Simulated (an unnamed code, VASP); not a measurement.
## Si: VASP beside the unnamed code

```xyz
4
Lattice="3.7054 0.0000 0.0000 -1.8527 3.2090 0.0000 0.0000 0.0000 6.6197" Properties=species:S:1:pos:R:3 pbc="T T T"
Si    0.0000    2.1393    0.5436
Si    1.8527    1.0697    3.8535
Si    0.0000    2.1393    2.7663
Si    1.8527    1.0697    6.0761
```

Alike in both runs: task single point; functional LDA; k mesh 12 × 12 × 6; occupations gaussian, width 0.03 eV; no spin polarisation.

|  | VASP | unnamed code |
| --- | --- | --- |
| version | VASP 6.6.1 | unnamed code |
| potentials or method | VASP PAW LDA potentials, release 64 (Si), cutoff 520 eV | scalar-relativistic, plane waves, PAW |
| valence electrons in the cell | 16 | 16 |

The unnamed code gave:

| Property | Result |
| --- | --- |
| gap on the k mesh at the Fermi level (eV) | none |
| pressure (GPa) | -1.0 |
| traceless stress, the component that is largest in VASP (GPa) | -0.44 |
| rms of the force components (eV/Å) | 1.609 |

Task: Estimate VASP's values.

Result: gap on the k mesh at the Fermi level (eV): none; pressure (GPa): -0.9; traceless stress, the component that is largest in VASP (GPa): -0.49; rms of the force components (eV/Å): 1.604.

LDA's correlation is that of Perdew and Zunger in VASP and of Perdew and Wang (1992) in the unnamed code. Atom by atom the forces differ by 0.005 eV/Å (rms over components). A gap of «none» marks a metal or a gap that the smearing closes.

Time and hardware:

|  | VASP | unnamed code |
| --- | --- | --- |
| wall time | not given | 3.7 s |
| run on | 1 core | 2 threads |
| processor | Intel Xeon 6975P-C | Arm Neoverse N1 |
| launch command | `mpirun -np 1 vasp_std > vasp.out` | `dft run input.yaml --threads 2 --pin off --max-ram 4096MiB --backend cpu --events-out ev --progress --plain --runs-dir out` |

Each time is that of a single run on a host shared with other jobs, which can slow it. A run may also have computed things that aren't shown. The unnamed code was a development build.
